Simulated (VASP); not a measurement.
# Yb2BiN2 (I4/mmm) in VASP: single point with PBE

Aim: the single point of Yb2BiN2 with PBE.

Program: VASP 6.6.1. These are calculated values, not measurements. Logs are shortened: lines on timing, memory, paths and dates and some standing lists are left out, and cuts for length are marked.

### Step 1. The cell of the first run

The structure is tetragonal, space group I4/mmm (No. 139). Conventional cell: a = 3.915 Å, b = 3.915 Å, c = 12.501 Å, α = 90.00°, β = 90.00°, γ = 90.00°. N (site symmetry -4m2) has 4 Yb at 2.28 Å and 4 N at 2.77 Å within 3.0 Å. Yb (site symmetry 4mm) has 4 N at 2.28 Å within 3.0 Å. Bi (site symmetry 4/mmm) has 10 Yb at 3.39 to 4.30 Å and 8 N at 3.69 Å and 4 Bi at 3.91 Å within 4.5 Å.

### Step 2. Single point, PBE

File INCAR:

```
SYSTEM = Yb2BiN2
PREC = Accurate
ENCUT = 520
EDIFF = 1E-6
ISMEAR = -1
SIGMA = 0.1
LREAL = .False.
LASPH = .True.
NELM = 80
ALGO = Normal
ISIF = 2
LWAVE = .False.
LCHARG = .True.
GGA = PE
LELF = .True.
LVHAR = .True.
NBANDS = 44
```

File KPOINTS:

```
Automatic mesh
0
Gamma
  6 6 6
  0 0 0
```

File POSCAR:

```
Yb2BiN2
1.0
    0.0000000000      3.9145870000      0.0000000000
    3.9145870000      0.0000000000      0.0000000000
    1.9572940000      1.9572940000     -6.2506670000
N Yb Bi
2 2 1
Direct
    0.2500000000      0.7500000000      0.5000000000
    0.7500000000      0.2500000000      0.5000000000
    0.3440000000      0.3440000000      0.3120000000
    0.6560000000      0.6560000000      0.6880000000
    0.0000000000      0.0000000000      0.0000000000
```

Potentials or basis: VASP PAW PBE potentials, release 64 (N, Yb, Bi_d).

The run is started by

```console
$ cat potpaw_PBE.64/N/POTCAR potpaw_PBE.64/Yb/POTCAR potpaw_PBE.64/Bi_d/POTCAR > POTCAR
$ mpirun -np 1 vasp_std > vasp.out
```

OUTCAR:

```text
SYSTEM = Yb2BiN2
   PREC = Accurate
   ENCUT = 520
   EDIFF = 1E-6
   ISMEAR = -1
   LREAL = .False.
   LASPH = .True.
   NELM = 80
   ISIF = 2
   GGA = PE

 ion  position               nearest neighbor table
   1  0.250  0.750  0.500-   3 2.28   4 2.28   4 2.28   3 2.28
   2  0.750  0.250  0.500-   3 2.28   4 2.28   4 2.28   3 2.28
   3  0.344  0.344  0.312-   1 2.28   2 2.28   1 2.28   2 2.28   5 3.39   5 3.39   5 3.39   5 3.39
                             4 3.63   4 3.63   4 3.63   4 3.63
   4  0.656  0.656  0.688-   1 2.28   2 2.28   1 2.28   2 2.28   5 3.39   5 3.39   5 3.39   5 3.39
                             3 3.63   3 3.63   3 3.63   3 3.63
   5  0.000  0.000  0.000-   4 3.39   3 3.39   4 3.39   3 3.39   3 3.39   4 3.39   4 3.39   3 3.39

  LATTYP: Found a body centered tetragonal cell.
 ALAT       =     3.9145870000
 C/A-ratio  =     3.1935256516

  Lattice vectors:

 A1 = (  -1.9572940000,   1.9572930000,   6.2506670000)
 A2 = (   1.9572930000,  -1.9572940000,   6.2506670000)
 A3 = (   1.9572940000,   1.9572940000,  -6.2506670000)

Analysis of symmetry for initial positions (statically):
=====================================================================
 Subroutine PRICEL returns:
 Original cell was already a primitive cell.

 Routine SETGRP: Setting up the symmetry group for a
 body centered tetragonal supercell.

 Subroutine GETGRP returns: Found 16 space group operations
 (whereof 16 operations were pure point group operations)
 out of a pool of 16 trial point group operations.

The static configuration has the point symmetry D_4h.

Analysis of symmetry for dynamics (positions and initial velocities):
=====================================================================
 Subroutine PRICEL returns:
 Original cell was already a primitive cell.

 Routine SETGRP: Setting up the symmetry group for a
 body centered tetragonal supercell.

 Subroutine GETGRP returns: Found 16 space group operations
 (whereof 16 operations were pure point group operations)
 out of a pool of 16 trial point group operations.

The dynamic configuration has the point symmetry D_4h.

 Subroutine INISYM returns: Found 16 space group operations
 (whereof 16 operations are pure point group operations),
 and found     1 'primitive' translations

----------------------------------------------------------------------------------------

                                     Primitive cell

  volume of cell :      95.7852

  direct lattice vectors                    reciprocal lattice vectors
     0.000000000  3.914587000  0.000000000     0.000000000  0.255454790  0.079991484
     3.914587000  0.000000000  0.000000000     0.255454790  0.000000000  0.079991484
     1.957294000  1.957294000 -6.250667000     0.000000000  0.000000000 -0.159982927

  length of vectors
     3.914587000  3.914587000  6.836142008     0.267685986  0.267685986  0.159982927

  position of ions in fractional coordinates (direct lattice)
     0.250000000  0.750000000  0.500000000
     0.750000000  0.250000000  0.500000000
     0.344000000  0.344000000  0.312000000
     0.656000000  0.656000000  0.688000000
     0.000000000  0.000000000  0.000000000

  ion indices of the primitive-cell ions
   primitive index   ion index
                 1           1
                 2           2
                 3           3
                 4           4
                 5           5

----------------------------------------------------------------------------------------

 KPOINTS: Automatic mesh

Automatic generation of k-mesh.
 Grid dimensions read from file:
 generate k-points for:    6    6    6

 Generating k-lattice:

  Cartesian coordinates                     Fractional coordinates (reciprocal lattice)
     0.000000000  0.042575798  0.013331914     0.166666667  0.000000000  0.000000000
     0.042575798  0.000000000  0.013331914     0.000000000  0.166666667  0.000000000
     0.000000000  0.000000000 -0.026663821     0.000000000  0.000000000  0.166666667

  Length of vectors
     0.044614331  0.044614331  0.026663821

  Shift w.r.t. Gamma in fractional coordinates (k-lattice)
     0.000000000  0.000000000  0.000000000

 Subroutine IBZKPT returns following result:
 ===========================================

 Found     30 irreducible k-points:

 Following reciprocal coordinates:
            Coordinates               Weight
  0.000000  0.000000  0.000000      1.000000
  0.166667  0.000000 -0.000000      8.000000
  0.333333  0.000000 -0.000000      8.000000
  0.500000  0.000000  0.000000      4.000000
  0.166667  0.166667 -0.000000      8.000000
  0.333333  0.166667  0.000000     16.000000
[... 16 lines left out ...]
 -0.333333 -0.333333  0.166667      4.000000
 -0.166667 -0.333333  0.166667     16.000000
 [... further k-points ...]
   k-points           NKPTS =     30   k-points in BZ     NKDIM =     30   number of bands    NBANDS=     44
   number of dos      NEDOS =    301   number of ions     NIONS =      5
   total plane-waves  NPLWV =  48600
   dimension x,y,z NGX =    30 NGY =   30 NGZ =   54
   dimension x,y,z NGXF=    60 NGYF=   60 NGZF=  108
   ions per type =               2   2   1
   NGX,Y,Z   is equivalent  to a cutoff of  12.74, 12.74, 13.13 a.u.
   NGXF,Y,Z  is equivalent  to a cutoff of  25.48, 25.48, 26.26 a.u.
 SYSTEM =  Yb2BiN2
   PREC   = accura    normal or accurate (medium, high low for compatibility)
   ISTART =      0    job   : 0-new  1-cont  2-samecut
   ICHARG =      2    charge: 1-file 2-atom 10-const
   ISPIN  =      1    spin polarized calculation?
   LNONCOLLINEAR =      F non collinear calculations
   LSORBIT =      F    spin-orbit coupling
   LASPH  =      T    aspherical Exc in radial PAW
   ENCUT  =  520.0 eV  38.22 Ry    6.18 a.u.   7.28  7.28 12.71*2*pi/ulx,y,z
   NELM   =     80;   NELMIN=  2; NELMDL= -5     # of ELM steps
   EDIFF  = 0.1E-05   stopping-criterion for ELM
   LREAL  =      F    real-space projection
   EDIFFG = 0.1E-04   stopping-criterion for IOM
   NSW    =      0    number of steps for IOM
   IBRION =     -1    ionic relax: 0-MD 1-quasi-New 2-CG
   NFREE  =      0    steps in history (QN), initial steepest desc. (CG)
   ISIF   =      2    stress and relaxation
   ISYM   =      2    0-nonsym 1-usesym 2-fastsym
   POTIM  = 0.5000    time-step for ionic-motion
   TEBEG  =    0.0;   TEEND  =   0.0 temperature during run
   PSTRESS=    0.0 pullay stress
   NELECT =      73.0000    total number of electrons
   NUPDOWN=      -1.0000    fix difference up-down
   EMIN   =  10.00;   EMAX   =-10.00  energy-range for DOS
   EFERMI =   0.00;   METHOD = LEGACY
   ISMEAR =    -1;   SIGMA  =   0.10  broadening in eV -4-tet -1-fermi 0-gaus
   EFERMI_NEDOS =   21; number of points for ismear=-14 and -15
   IALGO  =     38    algorithm
   IMIX   =      4    mixing-type and parameters
     AMIX     =   0.40;   BMIX     =  1.00
     AMIX_MAG =   1.60;   BMIX_MAG =  1.00
  volume/ion in A,a.u.               =      19.16       129.28
  Fermi-wavevector in a.u.,A,eV,Ry     =   1.495374  2.825846 30.424560  2.236142
  Thomas-Fermi vector in A             =   2.607527
   LORBIT       =      0    0 simple, 1 ext, 2 COOP (PROOUT), +10 PAW based schemes
   GGA     = PE    functional components
[... 5 lines left out ...]
 non-spin polarized calculation
  energy-cutoff  :      520.00
  volume of cell :       95.79
 maximum number of plane-waves:      2592
 NGX is ok and might be reduce to    30
   NGX = 15   NGY = 15   NGZ = 25

 number of electron      73.0000006 magnetization

 Free energy of the ion-electron system (eV)
  ---------------------------------------------------
  ext. energy  EPLUGINS =         0.00000000
  ---------------------------------------------------
  free energy    TOTEN  =       -29.75014131 eV

  energy without entropy =      -29.50092293  energy(sigma->0) =      -29.62553212

 E-fermi :   3.8715     XC(G=0): -10.9430

 val. band max:        3.8697558526   @ k =  -0.3333  -0.3333   0.1667
 cond. band min:       3.8802610138   @ k =   0.5000   0.5000   0.0000
 fundamental gap:      0.0105051612
 Fermi energy:         3.8715412551

 k-point     1 :       0.0000    0.0000    0.0000
  band No.  band energies     occupation
      1     -47.1462      2.00000
      2     -47.1270      2.00000
      3     -19.5816      2.00000
      4     -19.3447      2.00000
      5     -19.3447      2.00000
      6     -19.2046      2.00000
[... 36 lines left out ...]
     43       9.5306      0.00000
     44       9.6426      0.00000

 k-point     2 :       0.1667    0.0000   -0.0000
  band No.  band energies     occupation
      1     -47.1441      2.00000
      2     -47.1275      2.00000
      3     -19.5760      2.00000
      4     -19.3966      2.00000
      5     -19.3296      2.00000
      6     -19.2402      2.00000
[... 36 lines left out ...]
     43       9.2992      0.00000
     44      10.1090      0.00000

 k-point     3 :       0.3333    0.0000   -0.0000
  band No.  band energies     occupation
      1     -47.1391      2.00000
      2     -47.1294      2.00000
      3     -19.5813      2.00000
      4     -19.5040      2.00000
      5     -19.2966      2.00000
      6     -19.2754      2.00000
[... 36 lines left out ...]
     43       9.2039      0.00000
     44       9.9014      0.00000

 k-point     4 :       0.5000    0.0000    0.0000
  band No.  band energies     occupation
      1     -47.1341      2.00000
      2     -47.1328      2.00000
      3     -19.5793      2.00000
      4     -19.5742      2.00000
      5     -19.2746      2.00000
      6     -19.2681      2.00000
[... 882 lines left out ...]
     43       9.5863      0.00000
     44      10.4442      0.00000

 k-point    23 :      -0.3333   -0.3333    0.1667
  band No.  band energies     occupation
      1     -47.1335      2.00000
      2     -47.1304      2.00000
      3     -19.5764      2.00000
      4     -19.5462      2.00000
      5     -19.3894      2.00000
      6     -19.2980      2.00000
[... 36 lines left out ...]
     43       9.1975      0.00000
     44      10.7570      0.00000

 k-point    24 :      -0.1667   -0.3333    0.1667
  band No.  band energies     occupation
      1     -47.1368      2.00000
      2     -47.1302      2.00000
      3     -19.5605      2.00000
      4     -19.5154      2.00000
      5     -19.3526      2.00000
      6     -19.2730      2.00000
[... 36 lines left out ...]
     43       9.3946      0.00000
     44      10.2987      0.00000

 [... further k-points ...]
[... 5 lines left out ...]
  --------------------------------------------------------------------------------------
  -------------------------------------------------------------------------------------
  Total       -0.7976702     -0.7976702     -1.7658709     -0.0000000      0.0000001      0.0000001
  in kB      -13.3424534    -13.3424534    -29.5373332     -0.0000000      0.0000024      0.0000024
  external PRESSURE =     -18.7407467 kB  Pullay stress =       0.0000000 kB

 VOLUME and BASIS-vectors are now :
 -----------------------------------------------------------------------------
  energy-cutoff  :      520.00
  volume of cell :       95.79
      direct lattice vectors                 reciprocal lattice vectors
     0.000000000  3.914587000  0.000000000     0.000000000  0.255454790  0.079991484
     3.914587000  0.000000000  0.000000000     0.255454790  0.000000000  0.079991484
     1.957294000  1.957294000 -6.250667000     0.000000000  0.000000000 -0.159982927

 POSITION                                       TOTAL-FORCE (eV/Angst)
 -----------------------------------------------------------------------------------
      3.91459      1.95729     -3.12533        -0.000000     -0.000000      0.000000
      1.95729      3.91459     -3.12533         0.000000      0.000000      0.000000
      1.95729      1.95729     -1.95021         0.000000      0.000000     -1.953149
      3.91459      3.91459     -4.30046        -0.000000     -0.000000      1.953149
      0.00000      0.00000      0.00000         0.000000     -0.000000      0.000000
 -----------------------------------------------------------------------------------
    total drift:                               -0.000000      0.000000      0.000000

  FREE ENERGIE OF THE ION-ELECTRON SYSTEM (eV)
  ---------------------------------------------------
  free  energy   TOTEN  =       -29.7501413062 eV

  energy  without entropy=      -29.5009229301  energy(sigma->0) =      -29.62553212
```

Wall time 9.8 min (1 thread of Intel Xeon Platinum 8375C at 2.90GHz (Ice Lake), shared host); peak memory 0.3 GiB.

Results:

- Free energy: -29.7501 eV
- Pressure: -1.9 GPa
- Largest force: 1.953 eV/Å

Forces on the atoms (eV/Å):
```
N    0.000  0.000  0.000
N    0.000  0.000  0.000
Yb   0.000  0.000 -1.953
Yb   0.000  0.000  1.953
Bi   0.000  0.000  0.000
```

Levels at points of the mesh, in eV from the Fermi level:
```csv
k point,band 34,band 35,band 36,band 37,band 38,band 39,band 40,band 41
"(0.00, 0.00, 0.00)",-0.59,0.02,0.02,0.95,1.39,1.39,2.74,5.10
"(0.50, 0.00, 0.00)",-0.55,-0.55,-0.31,-0.29,-0.09,1.59,4.35,4.83
"(0.50, 0.50, 0.00)",-0.59,-0.15,0.01,0.35,0.45,0.46,1.79,3.96
"(0.00, 0.00, 0.50)",-0.60,-0.39,0.41,0.41,0.82,0.82,2.39,4.16
```

Caveat: spin-orbit coupling is left out, which moves the levels of the heavy elements; without U or exact exchange the f levels are misplaced, which can close gaps and shift moments and volumes; forces of over 1 eV/Å act on the atoms, so gaps and moduli don't describe the material at rest. Spin polarisation is off, so any magnetic state and its effect on volume and gap are missing.
